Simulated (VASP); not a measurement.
Zn:

```
Zn
1.0
     2.67000    0.00000    0.00000
    -1.33500    2.31229    0.00000
     0.00000    0.00000    4.96600
Zn
2
Direct
  0.33333 0.66667 0.25000
  0.66667 0.33333 0.75000
```

Base run:

| Property | Result |
| --- | --- |
| Program | VASP 6.6.1 |
| Functional | r2SCAN |
| Potentials or basis | VASP PAW PBE potentials, release 64 (Zn) |
| Cutoff | 440 eV |
| k mesh | 14 × 14 × 7 |
| Occupations | fermi-dirac, width 0.05 eV |
| Spin | no spin polarisation |

Its results: band gap on the k mesh zero (bands 12 and 13 overlap by 4.63 eV); pressure -5.1 GPa.

Q: The run is repeated on the same cell with these changes: functional from r2SCAN to PBEsol; cutoff from 440 eV to 400 eV; k mesh from 14 × 14 × 7 to 7 × 7 × 3. What comes out?

A: Band gap on the k mesh zero (bands 12 and 13 overlap by 4.46 eV); pressure -6.2 GPa.

Several settings changed at once.

Caveats: some runs use coarse meshes; the PAW data sets were made with another functional, which shifts forces and pressure a little; the cell stands under tension (at least some runs).

Timing: of two timed runs behind this (inputs of 2 atoms), the shorter needed 3.7 s of wall time and the longer 2.6 min, on one MPI rank of Intel Xeon 8481C or Intel Xeon Platinum 8259CL (Skylake/Cascade Lake). Launch command: `mpirun -np 1 vasp_std > vasp.out`. The hosts were shared with other jobs.
